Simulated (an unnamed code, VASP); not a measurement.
## Al3Cu: VASP beside the unnamed code

File INCAR:

```
SYSTEM = Al3Cu
ALGO = Fast
EDIFF = 1E-7
ENCUT = 520
GGA = PS
ISIF = 2
ISMEAR = 0
LASPH = .True.
LCHARG = .False.
LREAL = .False.
LWAVE = .False.
NBANDS = 18
NELM = 80
PREC = Accurate
SIGMA = 0.15
```

KPOINTS

```
k-points
0
Gamma
  18 18 6
  0 0 0
```

Contents of POSCAR:

```
Al3Cu
1.0
    2.7796830098      0.0000000000      0.0000000000
    0.0000000000      2.7796830098      0.0000000000
    0.0000000000      0.0000000000      7.6029571177
Al Cu
3 1
Direct
    0.0000000000      0.0000000000      0.5263055541
    0.5000000000      0.5000000000      0.2469939747
    0.5000000000      0.5000000000      0.8056171335
    0.0000000000      0.0000000000      0.0000000000
```

Input for the unnamed code:

```yaml
crystal:
  lattice:
    - [2.7796830098, 0.0, 0.0]
    - [0.0, 2.7796830098, 0.0]
    - [0.0, 0.0, 7.6029571177]
  atoms:
    - { symbol: Al, position: [0.0, 0.0, 0.5263055541] }
    - { symbol: Al, position: [0.5, 0.5, 0.2469939747] }
    - { symbol: Al, position: [0.5, 0.5, 0.8056171335] }
    - { symbol: Cu, position: [0.0, 0.0, 0.0] }
basis:
  ecutwfc: 420
kpoints:
  mp_grid: { grid: [18, 18, 6] }
hamiltonian:
  xc: pbesol
scf:
  occupations: { method: gaussian, width: 0.15 }
output:
  forces: true
  stress: true
  eigenvalues: true
```

Change from the starting cell: all Al atoms moved -0.200 Å, as atom 1 towards its neighbour atom 4 (Cu) at 3.801 Å.

Alike in both runs: task single point; functional PBEsol; k mesh 18 × 18 × 6; occupations gaussian, width 0.15 eV; no spin polarisation.

|  | VASP | unnamed code |
| --- | --- | --- |
| version | VASP 6.6.1 | unnamed code |
| potentials or method | VASP PAW PBE potentials, release 64 (Al, Cu) | scalar-relativistic, plane waves, PAW |
| plane-wave cutoff (eV) | 520 | 420 |
| valence electrons in the cell | 20 | 28 |

The unnamed code gave:

```
gap on the k mesh at the Fermi level (eV)                     : none
pressure (GPa)                                                : 1.1
traceless stress, the component that is largest in VASP (GPa) : -0.63
rms of the force components (eV/Å)                            : 0.428
```

**Question.** Which values does VASP return?

**Answer.** gap on the k mesh at the Fermi level (eV): none; pressure (GPa): 1.2; traceless stress, the component that is largest in VASP (GPa): -0.63; rms of the force components (eV/Å): 0.431.

VASP's potentials were made for PBE, not for PBEsol. Atom by atom the forces differ by 0.009 eV/Å (rms over components). A gap of «none» marks a metal or a gap that the smearing closes. VASP's potentials hold 20 valence electrons a cell and the unnamed code's 28, so a difference there can come from the potentials and not from the codes.

Time and hardware:

- unnamed code: 41 s of wall time on 1 thread of an Arm Neoverse N1, started by `dft run input.yaml --threads 1 --pin off --max-ram 2560MiB --backend cpu --events-out ev --progress --plain --runs-dir out`.

Each time is that of a single run on a shared host, so it is rough. A run may also have computed things that aren't shown. The unnamed code was a development build.
